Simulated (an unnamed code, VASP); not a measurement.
Two plane-wave programs on WSe2

```
W Se
1.0
     3.29113    0.00000    0.00000
    -1.64556    2.85020    0.00000
     0.00000    0.00000   29.89257
W Se
1 2
Cartesian
  0.0000 1.9001 9.0000
  1.6456 0.9501 10.7236
  0.0000 0.0000 7.2764
```

Alike in both runs: functional PBE; k mesh 12 × 12 × 1; occupations gaussian, width 0.1 eV; no spin polarisation.

The unnamed code relaxed the structure, and its values are those at the end. VASP's run is a single point on that final structure, the one shown.

|  | VASP | unnamed code |
| --- | --- | --- |
| version | VASP 6.6.1 | unnamed code |
| potentials or method | VASP PAW PBE potentials, release 64 (W_sv, Se), cutoff 520 eV | scalar-relativistic, plane waves, PAW |
| valence electrons in the cell | 26 | 46 |

```csv
,VASP,unnamed code,unnamed code less VASP
gap on the k mesh at the Fermi level (eV),none,none,-
rms of the force components (eV/Å),0.018,0.001,-0.0174
```

A gap of «none» marks a metal or a gap that the smearing closes. VASP's potentials hold 26 valence electrons a cell and the unnamed code's 46, so a difference there can come from the potentials and not from the codes.

Spin-orbit coupling is off throughout.

Cost of the runs:

- unnamed code: 6.8 s of wall time on 4 threads of an Arm Neoverse V1, started by `dft run input.yaml --threads 4 --pin off --max-ram 11264MiB --backend cpu --events-out ev --progress --plain --runs-dir out`.

Each run was timed once on a host shared with other jobs, which can slow it. The unnamed code's time covers its whole relaxation, of 2 steps. The unnamed code was a development build. These times show the scale of the cost.
